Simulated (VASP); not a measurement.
# Cr (Im-3m) in VASP: single point with PBE

Aim: the single point of Cr with PBE.

Everything below comes from runs of VASP 6.6.1. Logs are shortened: lines on timing, memory, paths and dates and some standing lists are left out, and cuts for length are marked.

### 1 The cell of the first run

Symmetry: Im-3m, No. 229, cubic system. Conventional cell: a = 2.884 Å, b = 2.884 Å, c = 2.884 Å, α = 90.00°, β = 90.00°, γ = 90.00°. Cr (site symmetry m-3m) has 14 Cr at 2.50 to 2.88 Å within 3.3 Å.

### 2 Single point, PBE, collinear spin, ferromagnetic start

Contents of INCAR:

```
ALGO = Normal ; EDIFF = 1E-6
ENCUT = 500 ; GGA = PE
GGA_COMPAT = False ; ISIF = 2
ISMEAR = -1 ; ISPIN = 2
LASPH = True ; LCHARG = False
LMAXMIX = 4 ; LORBIT = 11
LREAL = False ; LWAVE = False
MAGMOM = 3 ; NBANDS = 16
NELM = 200 ; PREC = Accurate
SIGMA = 0.08
```

Contents of KPOINTS:

```
k-points
0
Gamma
  14 14 14
```

Contents of POSCAR:

```
Cr
1.0
   -1.4419500000      1.4419500000      1.4419500000
    1.4419500000     -1.4419500000      1.4419500000
    1.4419500000      1.4419500000     -1.4419500000
Cr
1
Direct
    0.0000000000      0.0000000000      0.0000000000
```

Potentials or basis: VASP PAW PBE potentials, release 64 (Cr_pv).

On the command line:

```sh
cat potpaw_PBE.64/Cr_pv/POTCAR > POTCAR
mpirun -np 1 vasp_std > vasp.out
```

OUTCAR:

```text
EDIFF = 1E-6
   ENCUT = 500
   GGA = PE
   ISIF = 2
   ISMEAR = -1
   ISPIN = 2
   LASPH = True
   LORBIT = 11
   LREAL = False
   NELM = 200
   PREC = Accurate

 ion  position               nearest neighbor table
   1  0.000  0.000  0.000-

  LATTYP: Found a body centered cubic cell.
 ALAT       =     2.8839000000

  Lattice vectors:

 A1 = (  -1.4419500000,   1.4419500000,   1.4419500000)
 A2 = (   1.4419500000,  -1.4419500000,   1.4419500000)
 A3 = (   1.4419500000,   1.4419500000,  -1.4419500000)

Analysis of symmetry for initial positions (statically):
=====================================================================
 Subroutine PRICEL returns:
 Original cell was already a primitive cell.

 Routine SETGRP: Setting up the symmetry group for a
 body centered cubic supercell.

 Subroutine GETGRP returns: Found 48 space group operations
 (whereof 48 operations were pure point group operations)
 out of a pool of 48 trial point group operations.

The static configuration has the point symmetry O_h .

Analysis of symmetry for dynamics (positions and initial velocities):
=====================================================================
 Subroutine PRICEL returns:
 Original cell was already a primitive cell.

 Routine SETGRP: Setting up the symmetry group for a
 body centered cubic supercell.

 Subroutine GETGRP returns: Found 48 space group operations
 (whereof 48 operations were pure point group operations)
 out of a pool of 48 trial point group operations.

The dynamic configuration has the point symmetry O_h .

Analysis of structural, dynamic, and magnetic symmetry:
=====================================================================
 Subroutine PRICEL returns:
 Original cell was already a primitive cell.

 Routine SETGRP: Setting up the symmetry group for a
 body centered cubic supercell.

 Subroutine GETGRP returns: Found 48 space group operations
 (whereof 48 operations were pure point group operations)
 out of a pool of 48 trial point group operations.

The overall configuration has the point symmetry O_h .

 Subroutine INISYM returns: Found 48 space group operations
 (whereof 48 operations are pure point group operations),
 and found     1 'primitive' translations

----------------------------------------------------------------------------------------

                                     Primitive cell

  volume of cell :      11.9925

  direct lattice vectors                    reciprocal lattice vectors
    -1.441950000  1.441950000  1.441950000     0.000000000  0.346752661  0.346752661
     1.441950000 -1.441950000  1.441950000     0.346752661  0.000000000  0.346752661
     1.441950000  1.441950000 -1.441950000     0.346752661  0.346752661  0.000000000

  length of vectors
     2.497530662  2.497530662  2.497530662     0.490382316  0.490382316  0.490382316

  position of ions in fractional coordinates (direct lattice)
     0.000000000  0.000000000  0.000000000

  ion indices of the primitive-cell ions
   primitive index   ion index
                 1           1

----------------------------------------------------------------------------------------

 KPOINTS: k-points

Automatic generation of k-mesh.
 Grid dimensions read from file:
 generate k-points for:   14   14   14

 Generating k-lattice:

  Cartesian coordinates                     Fractional coordinates (reciprocal lattice)
     0.000000000  0.024768047  0.024768047     0.071428571  0.000000000  0.000000000
     0.024768047  0.000000000  0.024768047     0.000000000  0.071428571  0.000000000
     0.024768047  0.024768047  0.000000000     0.000000000  0.000000000  0.071428571

  Length of vectors
     0.035027308  0.035027308  0.035027308

  Shift w.r.t. Gamma in fractional coordinates (k-lattice)
     0.000000000  0.000000000  0.000000000

 Subroutine IBZKPT returns following result:
 ===========================================

 Found    104 irreducible k-points:

 Following reciprocal coordinates:
            Coordinates               Weight
  0.000000  0.000000  0.000000      1.000000
  0.071429  0.000000  0.000000     12.000000
  0.142857  0.000000  0.000000     12.000000
  0.214286  0.000000  0.000000     12.000000
  0.285714  0.000000  0.000000     12.000000
  0.357143  0.000000  0.000000     12.000000
[... 16 lines left out ...]
  0.285714  0.285714  0.000000     24.000000
  0.357143  0.285714 -0.000000     24.000000
 [... further k-points ...]
   k-points           NKPTS =    104   k-points in BZ     NKDIM =    104   number of bands    NBANDS=     16
   number of dos      NEDOS =    301   number of ions     NIONS =      1
   total plane-waves  NPLWV =   5832
   dimension x,y,z NGX =    18 NGY =   18 NGZ =   18
   dimension x,y,z NGXF=    36 NGYF=   36 NGZF=   36
   ions per type =               1
   NGX,Y,Z   is equivalent  to a cutoff of  11.98, 11.98, 11.98 a.u.
   NGXF,Y,Z  is equivalent  to a cutoff of  23.96, 23.96, 23.96 a.u.
 SYSTEM =  unknown system
   PREC   = accura    normal or accurate (medium, high low for compatibility)
   ISTART =      0    job   : 0-new  1-cont  2-samecut
   ICHARG =      2    charge: 1-file 2-atom 10-const
   ISPIN  =      2    spin polarized calculation?
   LNONCOLLINEAR =      F non collinear calculations
   LSORBIT =      F    spin-orbit coupling
   LASPH  =      T    aspherical Exc in radial PAW
   ENCUT  =  500.0 eV  36.75 Ry    6.06 a.u.   4.55  4.55  4.55*2*pi/ulx,y,z
   NELM   =    200;   NELMIN=  2; NELMDL= -5     # of ELM steps
   EDIFF  = 0.1E-05   stopping-criterion for ELM
   LREAL  =      F    real-space projection
   EDIFFG = 0.1E-04   stopping-criterion for IOM
   NSW    =      0    number of steps for IOM
   IBRION =     -1    ionic relax: 0-MD 1-quasi-New 2-CG
   NFREE  =      0    steps in history (QN), initial steepest desc. (CG)
   ISIF   =      2    stress and relaxation
   ISYM   =      2    0-nonsym 1-usesym 2-fastsym
   POTIM  = 0.5000    time-step for ionic-motion
   TEBEG  =    0.0;   TEEND  =   0.0 temperature during run
   PSTRESS=    0.0 pullay stress
   NELECT =      12.0000    total number of electrons
   NUPDOWN=      -1.0000    fix difference up-down
   EMIN   =  10.00;   EMAX   =-10.00  energy-range for DOS
   EFERMI =   0.00;   METHOD = LEGACY
   ISMEAR =    -1;   SIGMA  =   0.08  broadening in eV -4-tet -1-fermi 0-gaus
   EFERMI_NEDOS =   21; number of points for ismear=-14 and -15
   IALGO  =     38    algorithm
   IMIX   =      4    mixing-type and parameters
     AMIX     =   0.40;   BMIX     =  1.00
     AMIX_MAG =   1.60;   BMIX_MAG =  1.00
  volume/ion in A,a.u.               =      11.99        80.93
  Fermi-wavevector in a.u.,A,eV,Ry     =   1.637439  3.094310 36.480015  2.681205
  Thomas-Fermi vector in A             =   2.728578
   LORBIT       =     11    0 simple, 1 ext, 2 COOP (PROOUT), +10 PAW based schemes
   GGA     = PE    functional components
   LHFCALC =     F    Hartree Fock is set to
   AEXX    =    0.0000 exact exchange contribution
   IVDW    =     0    specifies the selected vdW correction
   LEPSILON=     F    determine dielectric tensor
   LRPA    =     F    only Hartree local field effects (RPA)
 spin polarized calculation
  energy-cutoff  :      500.00
  volume of cell :       11.99
 maximum number of plane-waves:       321
   NGX =  9   NGY =  9   NGZ =  9

 number of electron      11.9999982 magnetization      -0.0015025

 number of electron      11.9999982 magnetization       0.0000088

 Free energy of the ion-electron system (eV)
  ---------------------------------------------------
  ext. energy  EPLUGINS =         0.00000000
  ---------------------------------------------------
  free energy    TOTEN  =        -9.50770180 eV

  energy without entropy =       -9.48864548  energy(sigma->0) =       -9.49817364

 E-fermi :  10.4901     XC(G=0): -13.4570

 val. band max:       10.4778423579   @ k =   0.5000   0.5000   0.2857
 cond. band min:      10.4995191263   @ k =  -0.4286   0.4286   0.2857
 fundamental gap:      0.0216767684
 Fermi energy:        10.4901294611

 spin component 1

 k-point     1 :       0.0000    0.0000    0.0000
  band No.  band energies     occupation
      1     -32.3263      1.00000
      2     -32.3263      1.00000
      3     -32.3263      1.00000
      4       2.7265      1.00000
      5       9.5833      0.99999
      6       9.5833      0.99999
[... 8 lines left out ...]
     15      39.5938      0.00000
     16      43.8190      0.00000

 k-point     2 :       0.0714    0.0000    0.0000
  band No.  band energies     occupation
      1     -32.3682      1.00000
      2     -32.3393      1.00000
      3     -32.3265      1.00000
      4       2.9428      1.00000
      5       9.5019      1.00000
      6       9.5690      0.99999
[... 8 lines left out ...]
     15      40.0469      0.00000
     16      41.6569      0.00000

 k-point     3 :       0.1429    0.0000    0.0000
  band No.  band energies     occupation
      1     -32.4846      1.00000
      2     -32.3755      1.00000
      3     -32.3271      1.00000
      4       3.5624      1.00000
      5       9.2794      1.00000
      6       9.4917      1.00000
[... 8 lines left out ...]
     15      39.1217      0.00000
     16      39.5664      0.00000

 k-point     4 :       0.2143    0.0000    0.0000
  band No.  band energies     occupation
      1     -32.6504      1.00000
      2     -32.4275      1.00000
      3     -32.3280      1.00000
      4       4.4801      1.00000
      5       8.9718      1.00000
      6       9.3318      1.00000
[... 8 lines left out ...]
     15      38.5372      0.00000
     16      38.8893      0.00000
[... 324 lines left out ...]
 k-point    22 :       0.3571    0.2143   -0.0000
  band No.  band energies     occupation
      1     -33.0210      1.00000
      2     -32.7086      1.00000
      3     -32.4110      1.00000
      4       7.1611      1.00000
      5       8.2075      1.00000
      6       9.1848      1.00000
[... 8 lines left out ...]
     15      38.9399      0.00000
     16      44.5488      0.00000

 k-point    23 :       0.2857    0.2857    0.0000
  band No.  band energies     occupation
      1     -32.9757      1.00000
      2     -32.7569      1.00000
      3     -32.4209      1.00000
      4       7.5145      1.00000
      5       8.1533      1.00000
      6       8.8088      1.00000
[... 8 lines left out ...]
     15      38.3292      0.00000
     16      46.7709      0.00000

 k-point    24 :       0.3571    0.2857   -0.0000
  band No.  band energies     occupation
      1     -32.9437      1.00000
      2     -32.8177      1.00000
      3     -32.4252      1.00000
      4       7.5979      1.00000
      5       8.2551      1.00000
      6       8.6761      1.00000
[... 8 lines left out ...]
     15      37.7883      0.00000
     16      46.7730      0.00000

 [... further k-points ...]

 spin component 2

 k-point     1 :       0.0000    0.0000    0.0000
  band No.  band energies     occupation
      1     -32.3263      1.00000
      2     -32.3263      1.00000
      3     -32.3263      1.00000
      4       2.7266      1.00000
      5       9.5833      0.99999
      6       9.5833      0.99999
[... 8 lines left out ...]
     15      39.5939      0.00000
     16      43.8189      0.00000

 k-point     2 :       0.0714    0.0000    0.0000
  band No.  band energies     occupation
      1     -32.3683      1.00000
      2     -32.3393      1.00000
      3     -32.3266      1.00000
      4       2.9429      1.00000
      5       9.5019      1.00000
      6       9.5690      0.99999
[... 8 lines left out ...]
     15      40.0470      0.00000
     16      41.6569      0.00000

 k-point     3 :       0.1429    0.0000    0.0000
  band No.  band energies     occupation
      1     -32.4846      1.00000
      2     -32.3755      1.00000
      3     -32.3271      1.00000
      4       3.5624      1.00000
      5       9.2794      1.00000
      6       9.4917      1.00000
[... 8 lines left out ...]
     15      39.1217      0.00000
     16      39.5664      0.00000

 k-point     4 :       0.2143    0.0000    0.0000
  band No.  band energies     occupation
      1     -32.6504      1.00000
      2     -32.4275      1.00000
      3     -32.3280      1.00000
      4       4.4802      1.00000
      5       8.9718      1.00000
      6       9.3318      1.00000
[... 8 lines left out ...]
     15      38.5372      0.00000
     16      38.8893      0.00000
[... 324 lines left out ...]
 k-point    22 :       0.3571    0.2143   -0.0000
  band No.  band energies     occupation
      1     -33.0210      1.00000
      2     -32.7086      1.00000
      3     -32.4110      1.00000
      4       7.1611      1.00000
      5       8.2075      1.00000
      6       9.1848      1.00000
[... 8 lines left out ...]
     15      38.9399      0.00000
     16      44.5488      0.00000

 k-point    23 :       0.2857    0.2857    0.0000
  band No.  band energies     occupation
      1     -32.9757      1.00000
      2     -32.7569      1.00000
      3     -32.4209      1.00000
      4       7.5145      1.00000
      5       8.1533      1.00000
      6       8.8088      1.00000
[... 8 lines left out ...]
     15      38.3292      0.00000
     16      46.7709      0.00000

 k-point    24 :       0.3571    0.2857   -0.0000
  band No.  band energies     occupation
      1     -32.9438      1.00000
      2     -32.8178      1.00000
      3     -32.4252      1.00000
      4       7.5979      1.00000
      5       8.2551      1.00000
      6       8.6761      1.00000
[... 8 lines left out ...]
     15      37.7883      0.00000
     16      46.7730      0.00000

 [... further k-points ...]
[... 5 lines left out ...]
  --------------------------------------------------------------------------------------
  -------------------------------------------------------------------------------------
  Total       -0.7026773     -0.7026773     -0.7026773      0.0000000      0.0000000     -0.0000000
  in kB      -93.8762821    -93.8762821    -93.8762821      0.0000000      0.0000000     -0.0000000
  external PRESSURE =     -93.8762821 kB  Pullay stress =       0.0000000 kB

 VOLUME and BASIS-vectors are now :
 -----------------------------------------------------------------------------
  energy-cutoff  :      500.00
  volume of cell :       11.99
      direct lattice vectors                 reciprocal lattice vectors
    -1.441950000  1.441950000  1.441950000     0.000000000  0.346752661  0.346752661
     1.441950000 -1.441950000  1.441950000     0.346752661  0.000000000  0.346752661
     1.441950000  1.441950000 -1.441950000     0.346752661  0.346752661  0.000000000

 POSITION                                       TOTAL-FORCE (eV/Angst)
 -----------------------------------------------------------------------------------
      0.00000      0.00000      0.00000         0.000000     -0.000000      0.000000
 -----------------------------------------------------------------------------------
    total drift:                                0.000000      0.000000      0.000000

  FREE ENERGIE OF THE ION-ELECTRON SYSTEM (eV)
  ---------------------------------------------------
  free  energy   TOTEN  =        -9.5077018045 eV

  energy  without entropy=       -9.4886454786  energy(sigma->0) =       -9.49817364

 total charge

# of ion       s       p       d       tot
------------------------------------------
    1        0.427   6.382   4.170  10.979

 magnetization (x)

# of ion       s       p       d       tot
------------------------------------------
    1       -0.000   0.000  -0.000  -0.000
```

Run time: 21 s. Hardware: 1 thread of Intel Xeon 8481C, shared host; peak memory 0.14 GiB.

Results:

```yaml
Free_energy: -9.5077 eV
Pressure: -9.4 GPa
Band_gap_on_the_k_mesh: zero (filled and empty bands overlap)
Net_moment: 0.00 μB per cell
Valence_electrons_inside_the_program's_atomic_spheres: Cr 10.98
```

Caveat: the cell stands under tension; the moments typed at the start vanished in this run.

The gap in the log of VASP goes by the Fermi energy; the results here count the filled bands.